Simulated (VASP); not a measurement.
# H23C2NO10 in VASP: a series of runs, part 2 of 3

VASP 6.6.1. The steps go on from the part before.

## (3) Single point, PBE+D3(BJ)

The input, INCAR:

```
PREC     = Accurate       # precision mode
ENCUT    = 520            # plane-wave cutoff, eV
EDIFF    = 1E-6           # SCF threshold, eV
ISMEAR   = -1             # smearing method
SIGMA    = 0.02           # smearing width, eV
LREAL    = Auto         
LASPH    = T              # aspherical terms in the spheres
NELM     = 120            # most SCF steps
ALGO     = Normal         # electronic algorithm
ISIF     = 2              # what is computed and relaxed
LWAVE    = F              # write WAVECAR
LCHARG   = T              # write CHGCAR
GGA      = PE             # functional
IVDW     = 12             # dispersion correction
LELF     = T              # ELF
LVHAR    = T            
NBANDS   = 72             # bands
GGA_COMPAT= F
```

The input, KPOINTS:

```
Automatic mesh
0
Gamma
  1 1 1
```

The input, POSCAR:

```
H23C2NO10
1.0
    7.2873620000      0.0000000000      0.0000000000
    0.0000000000      7.2873620000      0.0000000000
    0.0000000000      0.0000000000      7.2873620000
O H C N
10 23 2 1
Direct
    0.0991442445      0.6804794382      0.7394857014
    0.3028942435      0.0196779026      0.7450295457
    0.0779706017      0.1032335158      0.4653810254
    0.0745537274      0.3345380674     -0.0255510842
    0.6722871733      0.0849278518      0.0966330477
    0.2616173040      0.9536647143      0.1635022385
    0.5279139420      0.5294782941      0.7227855567
    0.7657091826      0.7809410319      0.8788228168
    0.4402278904      0.3756640606      0.0285837317
    0.5938225657      0.9059519755      0.4724480546
    0.1776088521      0.7830268347      0.7435612503
    0.0908559229      0.6638204607      0.5992703532
    0.2352977662      0.0538466457      0.6291302669
    0.4238021934      0.0166589776      0.6744004209
    0.0393283605      0.2303577069      0.4468832480
    0.1624593371      0.0764611392      0.3590050830
    0.0309714270      0.4377990280     -0.0857374726
    0.0845436250      0.2492808783     -0.1252991137
    0.6984694873     -0.0221753770      0.0022916386
    0.7833287272      0.1581642301      0.1093674227
    0.3187984898      0.9944339255      0.0530095801
    0.2084430553      0.8395767906      0.1420953151
    0.4606468020      0.5069324126      0.8430073873
    0.4293185929      0.6042790244      0.6577277210
    0.8978832121      0.7510262287      0.8196107178
    0.6737143016      0.7056188508      0.7980391258
    0.5149325641      0.2557304001      0.0592807109
    0.2995185363      0.3478762274      0.0147652882
    0.5569779572      0.9424123572      0.3448710247
    0.7113548085      0.9658227490      0.4841258057
    0.7143600112      0.3970709840      0.2018014200
    0.6205949423      0.5860282500      0.3288295545
    0.7404325461      0.6148040951      0.1032472382
    0.7280961204      0.5407992632      0.2382892465
    0.9039622294      0.5488680266      0.3348536823
    1.0550594303      0.5405797050      0.3874515909
```

Potentials or basis: VASP PAW PBE potentials, release 64 (O, H, C, N).

Launch:

```console
$ cat potpaw_PBE.64/O/POTCAR potpaw_PBE.64/H/POTCAR potpaw_PBE.64/C/POTCAR potpaw_PBE.64/N/POTCAR > POTCAR
$ mpirun -np 1 vasp_gam > vasp.out
```

OUTCAR:

```text
PREC = Accurate
   ENCUT = 520
   EDIFF = 1E-6
   ISMEAR = -1
   LREAL = Auto
   LASPH = T
   NELM = 120
   ISIF = 2
   GGA = PE
   IVDW = 12
 IVDW          = 12

 ion  position               nearest neighbor table
   1  0.099  0.680  0.739-  11 0.94  12 1.03
   2  0.303  0.020  0.745-  13 1.01  14 1.02
   3  0.078  0.103  0.465-  15 0.98  16 1.01
   4  0.075  0.335  0.974-  17 0.93  18 0.96
   5  0.672  0.085  0.097-  20 0.97  19 1.06
   6  0.262  0.954  0.164-  22 0.93  21 0.95
   7  0.528  0.529  0.723-  23 1.02  24 1.02
   8  0.766  0.781  0.879-  26 1.05  25 1.08
   9  0.440  0.376  0.029-  28 1.05  27 1.05
  10  0.594  0.906  0.472-  30 0.96  29 1.00
  11  0.178  0.783  0.744-   1 0.94
  12  0.091  0.664  0.599-   1 1.03
  13  0.235  0.054  0.629-   2 1.01
  14  0.424  0.017  0.674-   2 1.02
  15  0.039  0.230  0.447-   3 0.98
  16  0.162  0.076  0.359-   3 1.01
[... 15 lines left out ...]
  32  0.621  0.586  0.329-  34 1.08
  33  0.740  0.615  0.103-  34 1.13
  34  0.728  0.541  0.238-  32 1.08  31 1.09  33 1.13  35 1.46
  35  0.904  0.549  0.335-  36 1.17  34 1.46
  36  0.055  0.541  0.387-  35 1.17

  LATTYP: Found a simple cubic cell.
 ALAT       =     7.2873620000

  Lattice vectors:

 A1 = (   7.2873620000,   0.0000000000,   0.0000000000)
 A2 = (   0.0000000000,   7.2873620000,   0.0000000000)
 A3 = (   0.0000000000,   0.0000000000,   7.2873620000)

Analysis of symmetry for initial positions (statically):
=====================================================================
 Subroutine PRICEL returns:
 Original cell was already a primitive cell.

 Routine SETGRP: Setting up the symmetry group for a
 simple cubic supercell.

 Subroutine GETGRP returns: Found  1 space group operations
 (whereof  1 operations were pure point group operations)
 out of a pool of 48 trial point group operations.

[... 179 lines left out ...]
  volume/ion in A,a.u.               =      10.75        72.54
  Fermi-wavevector in a.u.,A,eV,Ry     =   1.028636  1.943839 14.396206  1.058091
  Thomas-Fermi vector in A             =   2.162642
   LORBIT       =      0    0 simple, 1 ext, 2 COOP (PROOUT), +10 PAW based schemes
   GGA     = PE    functional components
   LHFCALC =     F    Hartree Fock is set to
   AEXX    =    0.0000 exact exchange contribution
   IVDW    =    12    specifies the selected vdW correction
   LEPSILON=     F    determine dielectric tensor
   LRPA    =     F    only Hartree local field effects (RPA)
 non-spin polarized calculation
  energy-cutoff  :      520.00
  volume of cell :      387.00
 maximum number of plane-waves:      5198
 NGX is ok and might be reduce to    54

 number of electron      95.9999989 magnetization

 Free energy of the ion-electron system (eV)
  ---------------------------------------------------
  ext. energy  EPLUGINS =         0.00000000
  ---------------------------------------------------
  free energy    TOTEN  =      -181.85815575 eV

  energy without entropy =     -181.85815575  energy(sigma->0) =     -181.85815575

 E-fermi :  -2.4964     XC(G=0):  -6.6921

 val. band max:       -3.0267095133   @ k =   0.0000   0.0000   0.0000
 cond. band min:       1.0131709975   @ k =   0.0000   0.0000   0.0000
 fundamental gap:      4.0398805108
 Fermi energy:        -2.4964188418

 k-point     1 :       0.0000    0.0000    0.0000
  band No.  band energies     occupation
      1     -23.2558      2.00000
      2     -22.9174      2.00000
      3     -22.5709      2.00000
      4     -22.2676      2.00000
      5     -22.0752      2.00000
      6     -21.9345      2.00000
[... 52 lines left out ...]
     59       5.5290      0.00000
     60       5.7833      0.00000
 [bands above 60 left out]

------------------------ aborting loop because EDIFF is reached ----------------------------------------

 Edisp (eV)   -1.26944

 E8    (eV) :    -0.2675

  FORCE on cell =-STRESS in cart. coord.  units (eV):
  Direction    XX          YY          ZZ          XY          YZ          ZX
  --------------------------------------------------------------------------------------
  -------------------------------------------------------------------------------------
  Total      -5.50816     0.78243    -5.16863     3.60865    -1.06191     2.23910
  in kB     -22.80375     3.23925   -21.39810    14.93980    -4.39630     9.26986
  external pressure =      -13.65 kB  Pullay stress =        0.00 kB

 VOLUME and BASIS-vectors are now :
 -----------------------------------------------------------------------------
  energy-cutoff  :      520.00
  volume of cell :      387.00
      direct lattice vectors                 reciprocal lattice vectors
     7.287362000  0.000000000  0.000000000     0.137223868  0.000000000  0.000000000
     0.000000000  7.287362000  0.000000000     0.000000000  0.137223868  0.000000000
     0.000000000  0.000000000  7.287362000     0.000000000  0.000000000  0.137223868

 POSITION                                       TOTAL-FORCE (eV/Angst)
 -----------------------------------------------------------------------------------
      0.72250      4.95890      5.38890        -1.302237     -1.596189     -1.785679
      2.20730      0.14340      5.42930         1.348256     -0.076538     -1.806681
      0.56820      0.75230      3.39140         0.448290     -0.062403     -0.714285
      0.54330      2.43790      7.10116         0.414882     -1.956308      1.487329
      4.89920      0.61890      0.70420        -0.041375     -1.287184     -0.939100
      1.90650      6.94970      1.19150         0.623380      1.784862      1.582553
[... 28 lines left out ...]
      6.58750      3.99980      2.44020        -0.368191     -0.064709     -0.974569
      0.40124      3.93940      2.82350        -0.007964      0.254006      0.400829
 -----------------------------------------------------------------------------------
    total drift:                                0.006750      0.004715      0.006928

  FREE ENERGIE OF THE ION-ELECTRON SYSTEM (eV)
  ---------------------------------------------------
  free  energy   TOTEN  =      -183.1275963779 eV

  energy  without entropy=     -183.1275963779  energy(sigma->0) =     -183.12759638
```

It took 91 s on 1 thread of Intel Xeon 8481C, shared host; peak memory 0.38 GiB.

What came out:

| Property | Result |
| --- | --- |
| Free energy | -183.1276 eV |
| Pressure | -1.4 GPa |
| Largest force | 3.063 eV/Å |
| Band gap on the k mesh | 4.04 eV |
| Dispersion energy per atom | -0.035 eV |

Forces in eV/Å, atoms in the order of the input:
```
O   -1.302 -1.596 -1.786
O    1.348 -0.077 -1.807
O    0.448 -0.062 -0.714
O    0.415 -1.956  1.487
O   -0.041 -1.287 -0.939
O    0.623  1.785  1.583
O   -1.962  1.816 -0.527
O    0.923 -0.901 -1.634
O   -1.181 -1.626  0.647
O   -0.772  0.297 -0.992
H    1.546  2.191  0.600
H   -0.199 -0.459  1.431
H   -0.923  0.189  0.803
H   -0.517 -0.335  1.264
H    0.269  0.020  0.044
H   -0.726  0.038  0.276
H   -0.811  2.720 -1.150
H    0.247 -0.940 -0.512
H    0.125  1.206  1.008
H    0.248 -0.368 -0.298
H    0.285  0.257 -1.051
H   -0.907 -2.093 -0.463
H    1.038 -0.828 -0.302
H    1.456 -0.939  0.386
H   -2.025  0.506  0.837
H    0.919  0.566  0.947
H   -1.292  1.555 -0.827
H    2.063  0.166  0.442
H    0.189 -0.237  0.874
H    0.544  0.127  0.197
H   -0.420 -0.242  0.135
H   -0.618  0.213  0.074
H   -0.217  0.134  0.721
C    1.601 -0.029 -0.180
C   -0.368 -0.065 -0.975
N   -0.008  0.254  0.401
```

Stress tensor (GPa, compression positive):
```
-2.28  1.49  0.93
 1.49  0.32 -0.44
 0.93 -0.44 -2.14
```

Caveat: the k points lie up to 0.86 Å⁻¹ apart.

[end of part 2 of 3]
